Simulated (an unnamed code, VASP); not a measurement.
Al8Ru7: VASP beside the unnamed code

The input POSCAR:

```
Al8Ru7
1.0
    6.0068828300      0.0000000000      0.0000000000
    0.0000000000      6.0068828300      0.0000000000
    0.0000000000      0.0000000000      6.0068828300
Al Ru
8 7
Direct
    0.0059040600      0.0033853500     -0.0005707000
   -0.0266441600     -0.0294710300      0.4994262200
    0.0057902800      0.4935175800     -0.0005743400
   -0.0267162500      0.5258396400      0.4994402400
    0.4958126800      0.0034917800     -0.0005677400
    0.5281932900     -0.0290618600      0.4994217400
    0.4959338800      0.4934266900     -0.0005734400
    0.5288177200      0.5258981600      0.4994332200
    0.2507163500      0.2487147300      0.4994395800
    0.2508520500      0.7484386800      0.2518146700
    0.2508516100      0.7484617400      0.7470453700
    0.7508658200      0.2485081200      0.2518496600
    0.7508550400      0.2485089100      0.7470106800
    0.7507841500      0.7485329600      0.2340307400
    0.7507809500      0.7485404300      0.7648270400
```

The input INCAR.step1:

```
  PREC = Accurate
  ENCUT = 440
  ISMEAR = 1
  SIGMA = 0.1
  LREAL = False
  LASPH = True
  NELM = 120
  NBANDS = 74
  GGA = PE
  ALGO = Normal
  EDIFF = 1E-5
  LWAVE = True
  LCHARG = False
  GGA_COMPAT = False
```

File INCAR.step2:

```
  PREC = Accurate
  ENCUT = 440
  EDIFF = 1E-6
  ISMEAR = 1
  SIGMA = 0.1
  LREAL = False
  LASPH = True
  NELM = 120
  ALGO = Normal
  ISIF = 2
  LWAVE = False
  LCHARG = False
  METAGGA = R2SCAN
  LMIXTAU = True
  NBANDS = 74
  ISTART = 1
  GGA_COMPAT = False
```

KPOINTS

```
Automatic mesh
0
Gamma
  3 3 3
```

Input for the unnamed code:

```yaml
crystal:
  lattice:
    - [6.00688283, 0.0, 0.0]
    - [0.0, 6.00688283, 0.0]
    - [0.0, 0.0, 6.00688283]
  atoms:
    - { symbol: Al, position: [0.00590406, 0.00338535, -0.0005707] }
    - { symbol: Al, position: [-0.02664416, -0.02947103, 0.49942622] }
    - { symbol: Ru, position: [0.25071635, 0.24871473, 0.49943958] }
    - { symbol: Al, position: [0.00579028, 0.49351758, -0.00057434] }
    - { symbol: Ru, position: [0.25085205, 0.74843868, 0.25181467] }
    - { symbol: Al, position: [-0.02671625, 0.52583964, 0.49944024] }
    - { symbol: Ru, position: [0.25085161, 0.74846174, 0.74704537] }
    - { symbol: Al, position: [0.49581268, 0.00349178, -0.00056774] }
    - { symbol: Ru, position: [0.75086582, 0.24850812, 0.25184966] }
    - { symbol: Al, position: [0.52819329, -0.02906186, 0.49942174] }
    - { symbol: Ru, position: [0.75085504, 0.24850891, 0.74701068] }
    - { symbol: Al, position: [0.49593388, 0.49342669, -0.00057344] }
    - { symbol: Ru, position: [0.75078415, 0.74853296, 0.23403074] }
    - { symbol: Al, position: [0.52881772, 0.52589816, 0.49943322] }
    - { symbol: Ru, position: [0.75078095, 0.74854043, 0.76482704] }
basis:
  ecutwfc: 500
  xc_grid: 2
hamiltonian:
  xc: r2scan
  pseudopotentials: { kind: paw, paw: { folder: soft_1 } }
kpoints:
  mp_grid: { grid: [3, 3, 3] }
scf:
  occupations: { method: methfessel_paxton, width: 0.1 }
  max_iter: 140
output:
  forces: true
  eigenvalues: true
checkpoint:
  write: "../q0.top.r2scan.run"
  compress: false
  write_wavefunctions: false
  write_every: 100000
```

Alike in both runs: task single point; functional r2SCAN; k mesh 3 × 3 × 3; occupations methfessel-paxton of order 1, width 0.1 eV; no spin polarisation.

|  | VASP | unnamed code |
| --- | --- | --- |
| version | VASP 6.6.1 | unnamed code |
| potentials or method | VASP PAW PBE potentials, release 64 (Al, Ru_pv) | plane-wave PAW DFT |
| plane-wave cutoff (eV) | 440 | 500 |
| valence electrons in the cell | 122 | 136 |

The unnamed code gave:

- rms of the force components (eV/Å): 0.082

Task: Estimate VASP's values.

Result: rms of the force components (eV/Å): 0.081.

VASP's potentials were made for PBE, not for r2SCAN. VASP's potentials hold 122 valence electrons a cell and the unnamed code's 136, so a difference there can come from the potentials and not from the codes. The unnamed code's warnings: near symmetry operation missed by atoms.

Time and hardware:

|  | VASP | unnamed code |
| --- | --- | --- |
| wall time | not given | 19 s |
| run on | 1 core | 4 threads |
| processor | virtual AMD Turin | AMD EPYC 7R43 (Zen 3) |
| launch command | `mpirun -np 1 vasp_std > vasp.out` | `dft run input.yaml --threads 4 --pin off --max-ram 9420MiB --backend cpu --events-out ev --progress --plain --runs-dir out` |

Each run was timed once on a host shared with other jobs, which can slow it. A time includes anything else that the run computed. The unnamed code was a development build.
